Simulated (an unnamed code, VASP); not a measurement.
One calculation of NaCl, two programs

```
Na Cl
1.0
     0.00000    2.88678    2.88678
     2.88678    0.00000    2.88678
     2.88678    2.88678    0.00000
Na Cl
1 1
Direct
  0.00000 0.00000 0.00000
  0.50000 0.50000 0.50000
```

Change from the starting cell: hydrostatic strain +3.0%.

Alike in both runs: task single point; functional HSE06; k mesh 6 × 6 × 6; no spin polarisation.

|  | VASP | unnamed code |
| --- | --- | --- |
| version | VASP 6.6.1 | unnamed code |
| potentials or method | VASP PAW PBE potentials, release 64 (Na_pv, Cl) | plane waves, PAW |
| plane-wave cutoff (eV) | 520 | 420 |
| occupations | gaussian, width 0.01 eV | fixed |
| valence electrons in the cell | 14 | 16 |

```csv
,VASP,unnamed code,unnamed code less VASP
gap on the k mesh at the Fermi level (eV),6.19,6.20,+0.008
pressure (GPa),-1.3,-1.4,-0.01
```

VASP's potentials hold 14 valence electrons a cell and the unnamed code's 16, so a difference there can come from the potentials and not from the codes. The unnamed code's warnings: stress exchange threshold loose, stress scf threshold loose.
